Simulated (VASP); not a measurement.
Wanted: the native input for a VASP 6.6.1 run.

| Item | Value |
| --- | --- |
| Task | single point |
| Functional | PBE |
| Potentials or basis | VASP PAW PBE potentials, release 64 (B) |
| Cutoff | 420 eV |
| k mesh | 15 × 15 × 1 |
| Occupations | fermi-dirac, width 0.05 eV |
| Spin | no spin polarisation |
| Dipole correction | yes |
| Electric field (eV/Å) | -0.5 eV/Å |
| Further INCAR settings | ALGO = Normal; EDIFF = 1e-06; NBANDS = 10; NELMDL = -8; EFIELD = -0.5 |

The structure of B lies in POSCAR:

```
B
1.0
    2.9181960234      0.0000000000      0.0000000000
   -1.4590980117      2.5272318895      0.0000000000
    0.0000000000      0.0000000000     16.0000000000
B
2
Direct
    0.3333333333      0.6666666667      0.5000000000
    0.6666666667      0.3333333333      0.5000000000
```

The input as run:

INCAR

```
ALGO = Normal
DIPOL = 0.5 0.5 0.500
EDIFF = 1E-6
EFIELD = -0.5
ENCUT = 420
GGA = PE
GGA_COMPAT = False
IDIPOL = 3
ISIF = 2
ISMEAR = -1
LASPH = True
LCHARG = False
LDIPOL = True
LREAL = False
LWAVE = False
NBANDS = 10
NELM = 120
NELMDL = -8
PREC = Accurate
SIGMA = 0.05
```

KPOINTS

```
k-points
0
Gamma
  15 15 1
```

Potentials or basis: VASP PAW PBE potentials, release 64 (B).

Launch:

```bash
$ cat potpaw_PBE.64/B/POTCAR > POTCAR
$ mpirun -np 1 vasp_std > vasp.out
```

Results of the run:

The band gap on the k mesh is zero (bands 3 and 4 overlap by 2.52 eV).

Run time: 42 s on 1 thread of Intel Xeon 8481C, with other jobs on the host, peak memory 0.19 GiB.
